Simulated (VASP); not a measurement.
# NdBi2S3 (P4/mmm) in VASP: further runs

Runs on NdBi2S3. Level: PBE. Tasks: single point.

Program: VASP 6.6.1. These are calculated values, not measurements. Logs are shortened: lines on timing, memory, paths and dates and some standing lists are left out, and cuts for length are marked.

### Step 1. The cell of the first run

Symmetry: P4/mmm, No. 123, tetragonal system. The conventional cell has a = 3.634 Å, b = 3.634 Å, c = 10.758 Å, α = 90.00°, β = 90.00°, γ = 90.00°. Within 3.9 Å of Nd (site symmetry 4/mmm) lie 8 S at 3.00 Å and 4 Nd at 3.63 Å and 2 Bi at 3.76 Å. Bi (site symmetry 4mm) has 8 S at 3.04 to 3.39 Å and 5 Bi at 3.24 to 3.63 Å and 1 Nd at 3.76 Å within 4.0 Å. Within 3.9 Å of S (site symmetry 4mm) lie 4 Nd at 3.00 Å and 6 S at 3.09 to 3.83 Å and 4 Bi at 3.39 Å. S (site symmetry 4/mmm) has 8 Bi at 3.04 Å and 6 S at 3.63 to 3.83 Å within 4.0 Å.

The cell was built from a structure type or drawn by symmetry, and may not be a known phase.

### Step 2. Single point, PBE

File INCAR:

```
PREC     = Accurate       # precision mode
ENCUT    = 500            # plane-wave cutoff, eV
EDIFF    = 1E-6           # SCF threshold, eV
ISMEAR   = 0              # smearing method
SIGMA    = 0.2            # smearing width, eV
LREAL    = F              # projectors in reciprocal space
LASPH    = T              # aspherical terms in the spheres
NELM     = 200            # most SCF steps
ALGO     = Normal         # electronic algorithm
ISIF     = 2              # what is computed and relaxed
LWAVE    = F              # write WAVECAR
LCHARG   = F              # write CHGCAR
GGA      = PE             # functional
NBANDS   = 38             # bands
GGA_COMPAT= F            
LMAXMIX  = 6              # l up to which the mixer works
```

File KPOINTS:

```
Automatic mesh
0
Gamma
  4 4 2
```

File POSCAR:

```
NdBi2S3
1.0
    3.6335081695      0.0000000000      0.0000000000
    0.0000000000      3.6335081695      0.0000000000
    0.0000000000      0.0000000000     10.7580360907
Nd Bi S
1 2 3
Direct
    0.0000000000      0.0000000000      0.0000000000
    0.0000000000      0.0000000000      0.3495370464
    0.0000000000      0.0000000000      0.6504629536
    0.5000000000      0.5000000000      0.1437660435
    0.5000000000      0.5000000000      0.5000000000
    0.5000000000      0.5000000000      0.8562339565
```

Potentials or basis: VASP PAW PBE potentials, release 64 (Nd_3, Bi_d, S), 4f in core.

Run with:

```sh
cat potpaw_PBE.64/Nd_3/POTCAR potpaw_PBE.64/Bi_d/POTCAR potpaw_PBE.64/S/POTCAR > POTCAR
mpirun -np 1 vasp_std > vasp.out
```

OUTCAR:

```text
PREC = Accurate
   ENCUT = 500
   EDIFF = 1E-6
   ISMEAR = 0
   LREAL = F
   LASPH = T
   NELM = 200
   ISIF = 2
   GGA = PE

 ion  position               nearest neighbor table
   1  0.000  0.000  0.000-   4 3.00   6 3.00   4 3.00   6 3.00   4 3.00   6 3.00   4 3.00   6 3.00
                             2 3.76   3 3.76
   2  0.000  0.000  0.350-   5 3.04   5 3.04   5 3.04   5 3.04   3 3.24   1 3.76
   3  0.000  0.000  0.650-   5 3.04   5 3.04   5 3.04   5 3.04   2 3.24   1 3.76
   4  0.500  0.500  0.144-   1 3.00   1 3.00   1 3.00   1 3.00
   5  0.500  0.500  0.500-   2 3.04   3 3.04   2 3.04   3 3.04   2 3.04   3 3.04   2 3.04   3 3.04

   6  0.500  0.500  0.856-   1 3.00   1 3.00   1 3.00   1 3.00

  LATTYP: Found a simple tetragonal cell.
 ALAT       =     3.6335081695
 C/A-ratio  =     2.9607848913

  Lattice vectors:

 A1 = (   3.6335081695,   0.0000000000,   0.0000000000)
 A2 = (   0.0000000000,   3.6335081695,   0.0000000000)
 A3 = (   0.0000000000,   0.0000000000,  10.7580360907)

Analysis of symmetry for initial positions (statically):
=====================================================================
 Subroutine PRICEL returns:
 Original cell was already a primitive cell.

 Routine SETGRP: Setting up the symmetry group for a
 simple tetragonal supercell.

 Subroutine GETGRP returns: Found 16 space group operations
 (whereof 16 operations were pure point group operations)
 out of a pool of 16 trial point group operations.

The static configuration has the point symmetry D_4h.

Analysis of symmetry for dynamics (positions and initial velocities):
=====================================================================
 Subroutine PRICEL returns:
 Original cell was already a primitive cell.

 Routine SETGRP: Setting up the symmetry group for a
 simple tetragonal supercell.

 Subroutine GETGRP returns: Found 16 space group operations
 (whereof 16 operations were pure point group operations)
 out of a pool of 16 trial point group operations.

The dynamic configuration has the point symmetry D_4h.

 Subroutine INISYM returns: Found 16 space group operations
 (whereof 16 operations are pure point group operations),
 and found     1 'primitive' translations

----------------------------------------------------------------------------------------

                                     Primitive cell

  volume of cell :     142.0317

  direct lattice vectors                    reciprocal lattice vectors
     3.633508170  0.000000000  0.000000000     0.275216114  0.000000000  0.000000000
     0.000000000  3.633508170  0.000000000     0.000000000  0.275216114  0.000000000
     0.000000000  0.000000000 10.758036091     0.000000000  0.000000000  0.092953769

  length of vectors
     3.633508170  3.633508170 10.758036091     0.275216114  0.275216114  0.092953769

  position of ions in fractional coordinates (direct lattice)
     0.000000000  0.000000000  0.000000000
     0.000000000  0.000000000  0.349537046
     0.000000000  0.000000000  0.650462954
     0.500000000  0.500000000  0.143766044
     0.500000000  0.500000000  0.500000000
     0.500000000  0.500000000  0.856233956

  ion indices of the primitive-cell ions
   primitive index   ion index
                 1           1
                 2           2
                 3           3
                 4           4
                 5           5
                 6           6

----------------------------------------------------------------------------------------

 KPOINTS: Automatic mesh

Automatic generation of k-mesh.
 Grid dimensions read from file:
 generate k-points for:    4    4    2

 Generating k-lattice:

  Cartesian coordinates                     Fractional coordinates (reciprocal lattice)
     0.068804029  0.000000000  0.000000000     0.250000000  0.000000000  0.000000000
     0.000000000  0.068804029  0.000000000     0.000000000  0.250000000  0.000000000
     0.000000000  0.000000000  0.046476884     0.000000000  0.000000000  0.500000000

  Length of vectors
     0.068804029  0.068804029  0.046476884

  Shift w.r.t. Gamma in fractional coordinates (k-lattice)
     0.000000000  0.000000000  0.000000000

 Subroutine IBZKPT returns following result:
 ===========================================

 Found     12 irreducible k-points:

 Following reciprocal coordinates:
            Coordinates               Weight
  0.000000  0.000000  0.000000      1.000000
  0.250000  0.000000  0.000000      4.000000
  0.500000  0.000000  0.000000      2.000000
  0.250000  0.250000  0.000000      4.000000
  0.500000  0.250000  0.000000      4.000000
  0.500000  0.500000  0.000000      1.000000
  0.000000  0.000000  0.500000      1.000000
  0.250000  0.000000  0.500000      4.000000
  0.500000  0.000000  0.500000      2.000000
  0.250000  0.250000  0.500000      4.000000
  0.500000  0.250000  0.500000      4.000000
  0.500000  0.500000  0.500000      1.000000
   k-points           NKPTS =     12   k-points in BZ     NKDIM =     12   number of bands    NBANDS=     38
   number of dos      NEDOS =    301   number of ions     NIONS =      6
   total plane-waves  NPLWV =  62720
   dimension x,y,z NGX =    28 NGY =   28 NGZ =   80
   dimension x,y,z NGXF=    56 NGYF=   56 NGZF=  160
   ions per type =               1   2   3
   NGX,Y,Z   is equivalent  to a cutoff of  12.81, 12.81, 12.36 a.u.
   NGXF,Y,Z  is equivalent  to a cutoff of  25.62, 25.62, 24.73 a.u.
 SYSTEM =  unknown system
   PREC   = accura    normal or accurate (medium, high low for compatibility)
   ISTART =      0    job   : 0-new  1-cont  2-samecut
   ICHARG =      2    charge: 1-file 2-atom 10-const
   ISPIN  =      1    spin polarized calculation?
   LNONCOLLINEAR =      F non collinear calculations
   LSORBIT =      F    spin-orbit coupling
   LASPH  =      T    aspherical Exc in radial PAW
   ENCUT  =  500.0 eV  36.75 Ry    6.06 a.u.   6.62  6.62 19.61*2*pi/ulx,y,z
   NELM   =    200;   NELMIN=  2; NELMDL= -5     # of ELM steps
   EDIFF  = 0.1E-05   stopping-criterion for ELM
   LREAL  =      F    real-space projection
   EDIFFG = 0.1E-04   stopping-criterion for IOM
   NSW    =      0    number of steps for IOM
   IBRION =     -1    ionic relax: 0-MD 1-quasi-New 2-CG
   NFREE  =      0    steps in history (QN), initial steepest desc. (CG)
   ISIF   =      2    stress and relaxation
   ISYM   =      2    0-nonsym 1-usesym 2-fastsym
   POTIM  = 0.5000    time-step for ionic-motion
   TEBEG  =    0.0;   TEEND  =   0.0 temperature during run
   PSTRESS=    0.0 pullay stress
   NELECT =      59.0000    total number of electrons
   NUPDOWN=      -1.0000    fix difference up-down
   EMIN   =  10.00;   EMAX   =-10.00  energy-range for DOS
   EFERMI =   0.00;   METHOD = LEGACY
   ISMEAR =     0;   SIGMA  =   0.20  broadening in eV -4-tet -1-fermi 0-gaus
   EFERMI_NEDOS =   21; number of points for ismear=-14 and -15
   IALGO  =     38    algorithm
   IMIX   =      4    mixing-type and parameters
     AMIX     =   0.40;   BMIX     =  1.00
     AMIX_MAG =   1.60;   BMIX_MAG =  1.00
  volume/ion in A,a.u.               =      23.67       159.75
  Fermi-wavevector in a.u.,A,eV,Ry     =   1.221510  2.308319 20.301076  1.492087
  Thomas-Fermi vector in A             =   2.356690
   LORBIT       =      0    0 simple, 1 ext, 2 COOP (PROOUT), +10 PAW based schemes
   GGA     = PE    functional components
   LHFCALC =     F    Hartree Fock is set to
   AEXX    =    0.0000 exact exchange contribution
   IVDW    =     0    specifies the selected vdW correction
   LEPSILON=     F    determine dielectric tensor
   LRPA    =     F    only Hartree local field effects (RPA)
 non-spin polarized calculation
 Gauss-broadening in eV      SIGMA  =   0.20
  energy-cutoff  :      500.00
  volume of cell :      142.03
 maximum number of plane-waves:      3631
 NGX is ok and might be reduce to    28
   NGX = 13   NGY = 13   NGZ = 39

 number of electron      58.9999996 magnetization

 Free energy of the ion-electron system (eV)
  ---------------------------------------------------
  ext. energy  EPLUGINS =         0.00000000
  ---------------------------------------------------
  free energy    TOTEN  =       -28.81089902 eV

  energy without entropy =      -28.75560334  energy(sigma->0) =      -28.78325118

 E-fermi :   6.7711     XC(G=0): -10.4259

 val. band max:        6.7275017818   @ k =   0.5000   0.2500   0.0000
 cond. band min:       6.8915425428   @ k =   0.5000   0.2500   0.5000
 fundamental gap:      0.1640407610
 Fermi energy:         6.7711157260

 k-point     1 :       0.0000    0.0000    0.0000
  band No.  band energies     occupation
      1     -31.1860      2.00000
      2     -16.5954      2.00000
      3     -16.5658      2.00000
      4     -16.5587      2.00000
      5     -16.4877      2.00000
      6     -16.4877      2.00000
[... 30 lines left out ...]
     37      10.7639      0.00000
     38      10.9488      0.00000

 k-point     2 :       0.2500    0.0000    0.0000
  band No.  band energies     occupation
      1     -31.1616      2.00000
      2     -16.5887      2.00000
      3     -16.5282      2.00000
      4     -16.5241      2.00000
      5     -16.5089      2.00000
      6     -16.4857      2.00000
[... 30 lines left out ...]
     37      10.9472      0.00000
     38      11.1758      0.00000

 k-point     3 :       0.5000    0.0000    0.0000
  band No.  band energies     occupation
      1     -31.1369      2.00000
      2     -16.5856      2.00000
      3     -16.5306      2.00000
      4     -16.5081      2.00000
      5     -16.4835      2.00000
      6     -16.4811      2.00000
[... 30 lines left out ...]
     37      10.5847      0.00000
     38      11.1683      0.00000

 k-point     4 :       0.2500    0.2500    0.0000
  band No.  band energies     occupation
      1     -31.1378      2.00000
      2     -16.5702      2.00000
      3     -16.5079      2.00000
      4     -16.5047      2.00000
      5     -16.4918      2.00000
      6     -16.4872      2.00000
[... 30 lines left out ...]
     37      10.5790      0.00000
     38      11.6667      0.00000

 k-point     5 :       0.5000    0.2500    0.0000
  band No.  band energies     occupation
      1     -31.1138      2.00000
      2     -16.5614      2.00000
      3     -16.5260      2.00000
      4     -16.5023      2.00000
      5     -16.5018      2.00000
      6     -16.4919      2.00000
[... 30 lines left out ...]
     37      11.4978      0.00000
     38      11.6070      0.00000

 k-point     6 :       0.5000    0.5000    0.0000
  band No.  band energies     occupation
      1     -31.0906      2.00000
      2     -16.5464      2.00000
      3     -16.5248      2.00000
      4     -16.5198      2.00000
      5     -16.5198      2.00000
      6     -16.5098      2.00000
[... 30 lines left out ...]
     37      11.8148      0.00000
     38      11.8148      0.00000

 k-point     7 :       0.0000    0.0000    0.5000
  band No.  band energies     occupation
      1     -31.1860      2.00000
      2     -16.5959      2.00000
      3     -16.5658      2.00000
      4     -16.5587      2.00000
      5     -16.4877      2.00000
      6     -16.4877      2.00000
[... 30 lines left out ...]
     37      10.7228      0.00000
     38      10.9488      0.00000

 k-point     8 :       0.2500    0.0000    0.5000
  band No.  band energies     occupation
      1     -31.1616      2.00000
      2     -16.5892      2.00000
      3     -16.5282      2.00000
      4     -16.5242      2.00000
      5     -16.5088      2.00000
      6     -16.4857      2.00000
[... 30 lines left out ...]
     37      10.8573      0.00000
     38      10.9568      0.00000

 k-point     9 :       0.5000    0.0000    0.5000
  band No.  band energies     occupation
      1     -31.1369      2.00000
      2     -16.5860      2.00000
      3     -16.5305      2.00000
      4     -16.5080      2.00000
      5     -16.4835      2.00000
      6     -16.4811      2.00000
[... 30 lines left out ...]
     37      10.1620      0.00000
     38      11.1521      0.00000

 k-point    10 :       0.2500    0.2500    0.5000
  band No.  band energies     occupation
      1     -31.1378      2.00000
      2     -16.5707      2.00000
      3     -16.5079      2.00000
      4     -16.5047      2.00000
      5     -16.4918      2.00000
      6     -16.4872      2.00000
[... 30 lines left out ...]
     37      10.6295      0.00000
     38      11.9110      0.00000

 k-point    11 :       0.5000    0.2500    0.5000
  band No.  band energies     occupation
      1     -31.1138      2.00000
      2     -16.5619      2.00000
      3     -16.5260      2.00000
      4     -16.5023      2.00000
      5     -16.5018      2.00000
      6     -16.4919      2.00000
[... 30 lines left out ...]
     37      11.3815      0.00000
     38      11.4081      0.00000

 k-point    12 :       0.5000    0.5000    0.5000
  band No.  band energies     occupation
      1     -31.0906      2.00000
      2     -16.5469      2.00000
      3     -16.5248      2.00000
      4     -16.5198      2.00000
      5     -16.5198      2.00000
      6     -16.5098      2.00000
[... 30 lines left out ...]
     37      12.2137      0.00000
     38      12.2137      0.00000

------------------------ aborting loop because EDIFF is reached ----------------------------------------

  FORCE on cell =-STRESS in cart. coord.  units (eV):
  Direction    XX          YY          ZZ          XY          YZ          ZX
  --------------------------------------------------------------------------------------
  -------------------------------------------------------------------------------------
  Total       -0.3952660     -0.3952660     -0.3668675      0.0000000      0.0000000     -0.0000000
  in kB       -4.4587665     -4.4587665     -4.1384202      0.0000000      0.0000000     -0.0000000
  external PRESSURE =      -4.3519844 kB  Pullay stress =       0.0000000 kB

 VOLUME and BASIS-vectors are now :
 -----------------------------------------------------------------------------
  energy-cutoff  :      500.00
  volume of cell :      142.03
      direct lattice vectors                 reciprocal lattice vectors
     3.633508170  0.000000000  0.000000000     0.275216114  0.000000000  0.000000000
     0.000000000  3.633508170  0.000000000     0.000000000  0.275216114  0.000000000
     0.000000000  0.000000000 10.758036091     0.000000000  0.000000000  0.092953769

 POSITION                                       TOTAL-FORCE (eV/Angst)
 -----------------------------------------------------------------------------------
      0.00000      0.00000      0.00000         0.000000     -0.000000     -0.000000
      0.00000      0.00000      3.76033        -0.000000     -0.000000      0.059950
      0.00000      0.00000      6.99770         0.000000     -0.000000     -0.059950
      1.81675      1.81675      1.54664         0.000000      0.000000     -0.001551
      1.81675      1.81675      5.37902         0.000000     -0.000000     -0.000000
      1.81675      1.81675      9.21140         0.000000     -0.000000      0.001551
 -----------------------------------------------------------------------------------
    total drift:                               -0.000000      0.000000      0.000000

  FREE ENERGIE OF THE ION-ELECTRON SYSTEM (eV)
  ---------------------------------------------------
  free  energy   TOTEN  =       -28.8108990207 eV

  energy  without entropy=      -28.7556033401  energy(sigma->0) =      -28.78325118
```

Wall time 44 s (1 thread of Intel Xeon Platinum 8488C (Sapphire Rapids), shared host); peak memory 0.26 GiB.

What came out:

| Quantity | Value |
| --- | --- |
| Free energy | -28.8109 eV |
| Pressure | -0.4 GPa |
| Largest force | 0.060 eV/Å |
| Band gap on the k mesh | zero (an odd number of electrons rules out a gap without spin polarisation) |

Forces in eV/Å, atoms in the order of the input:
```
Nd   0.000  0.000  0.000
Bi   0.000  0.000  0.060
Bi   0.000  0.000 -0.060
S    0.000  0.000 -0.002
S    0.000  0.000  0.000
S    0.000  0.000  0.002
```

Caveat: the k points lie up to 0.43 Å⁻¹ apart, too coarse for converged energies and pressures of a metal; spin-orbit coupling is left out, which moves the levels of the heavy elements; the 4f electrons are frozen in the core, so they carry no moment and show no levels; the run has no spin polarisation.

### Step 3. Single point, PBE

File INCAR:

```
PREC = Accurate
ENCUT = 500
EDIFF = 1E-6
ISMEAR = 0
SIGMA = 0.1
LREAL = False
LASPH = True
NELM = 200
ALGO = Normal
ISIF = 2
LWAVE = False
LCHARG = False
GGA = PE
NBANDS = 38
GGA_COMPAT = False
LMAXMIX = 6
```

File KPOINTS:

```
regular mesh
0
Gamma
  6 6 2
```

POSCAR is that of step 2.

Potentials or basis: VASP PAW PBE potentials, release 64 (Nd_3, Bi_d, S), 4f in core.

Run with:

```sh
cat potpaw_PBE.64/Nd_3/POTCAR potpaw_PBE.64/Bi_d/POTCAR potpaw_PBE.64/S/POTCAR > POTCAR
mpirun -np 1 vasp_std > vasp.out
```

Wall time 74 s (1 thread of Intel Xeon Platinum 8488C (Sapphire Rapids), shared host); peak memory 0.29 GiB.

Results (log left out):

```
Free energy            : -28.7143 eV
Pressure               : 0.1 GPa
Largest force          : 0.144 eV/Å
Band gap on the k mesh : zero (an odd number of electrons rules out a gap without spin polarisation)
```

Forces in eV/Å, atoms in the order of the input:
```
Nd   0.000  0.000  0.000
Bi   0.000  0.000  0.144
Bi   0.000  0.000 -0.144
S    0.000  0.000 -0.031
S    0.000  0.000  0.000
S    0.000  0.000  0.031
```

Stress tensor (GPa, compression positive):
```
-0.08  0.00  0.00
 0.00 -0.08  0.00
 0.00  0.00  0.48
```

Levels at points of the mesh, in eV from the Fermi level:
```csv
k point,band 27,band 28,band 29,band 30,band 31,band 32
"(0.00, 0.00, 0.00)",-1.60,-1.29,-1.24,-0.70,1.65,1.93
"(0.50, 0.00, 0.00)",-1.51,-1.11,-0.95,0.03,1.38,1.55
"(0.50, 0.50, 0.00)",-3.27,-2.26,-1.97,-1.97,-0.83,1.09
"(0.00, 0.00, 0.50)",-1.71,-1.71,-0.70,0.17,1.41,1.96
"(0.50, 0.00, 0.50)",-2.15,-1.10,-0.32,-0.29,1.30,1.45
"(0.50, 0.50, 0.50)",-2.85,-1.95,-1.61,-1.61,-1.16,0.25
```

Caveat: spin-orbit coupling is left out, which moves the levels of the heavy elements; the 4f electrons are frozen in the core, so they carry no moment and show no levels; the run has no spin polarisation. Spin polarisation is off, so any magnetic state and its effect on volume and gap are missing.
